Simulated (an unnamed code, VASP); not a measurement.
# Two plane-wave programs on PbSe

```xyz
10
Lattice="4.3128 0.0000 0.0000 0.0000 4.3128 0.0000 0.0000 0.0000 28.1984" Properties=species:S:1:pos:R:3 pbc="T T T"
Pb    2.1564    2.1564    8.1277
Pb    0.0000    0.0000   10.9847
Pb    2.1564    2.1564   14.0991
Pb    0.0000    0.0000   17.2135
Pb    2.1564    2.1564   20.0707
Se    0.0000    0.0000    8.0600
Se    2.1564    2.1564   11.0123
Se    0.0000    0.0000   14.0993
Se    2.1564    2.1564   17.1862
Se    4.3128    0.0000   20.1384
```

Alike in both runs: functional PBEsol; k mesh 6 × 6 × 1; occupations gaussian, width 0.05 eV; no spin polarisation.

The unnamed code relaxed the structure, and its values are those at the end. VASP's run is a single point on that final structure, the one shown.

|  | VASP | unnamed code |
| --- | --- | --- |
| version | VASP 6.6.1 | unnamed code |
| potentials or method | VASP PAW PBE potentials, release 64 (Pb_d, Se) | plane-wave PAW, scalar-relativistic |
| plane-wave cutoff (eV) | 400 | 420 |
| valence electrons in the cell | 100 | 150 |

|  | VASP | unnamed code | unnamed code less VASP |
| --- | --- | --- | --- |
| gap on the k mesh at the Fermi level (eV) | 0.63 | 0.63 | +0.005 |
| rms of the force components (eV/Å) | 0.004 | 0.002 | -0.0016 |

VASP's potentials were made for PBE, not for PBEsol, and the unnamed code warns of the same on its side. The functional is the same, so the differences come from potentials, cutoffs and numerics. VASP's potentials hold 100 valence electrons a cell and the unnamed code's 150, so a difference there can come from the potentials and not from the codes.

Spin-orbit coupling is off throughout.

How long it took:

|  | unnamed code | VASP |
| --- | --- | --- |
| wall time | 21 s | not given |
| run on | 8 threads | 1 core |
| processor | Arm Neoverse V2 | virtual AMD Turin |
| launch command | `dft run input.yaml --threads 8 --pin off --max-ram 18432MiB --backend cpu --events-out ev --progress --plain --runs-dir out` | `mpirun -np 1 vasp_std > vasp.out` |

Each time is that of a single run on a shared host, so it is rough. The unnamed code's time covers its whole relaxation, of 4 steps. The unnamed code was a development build. These times show the scale of the cost.
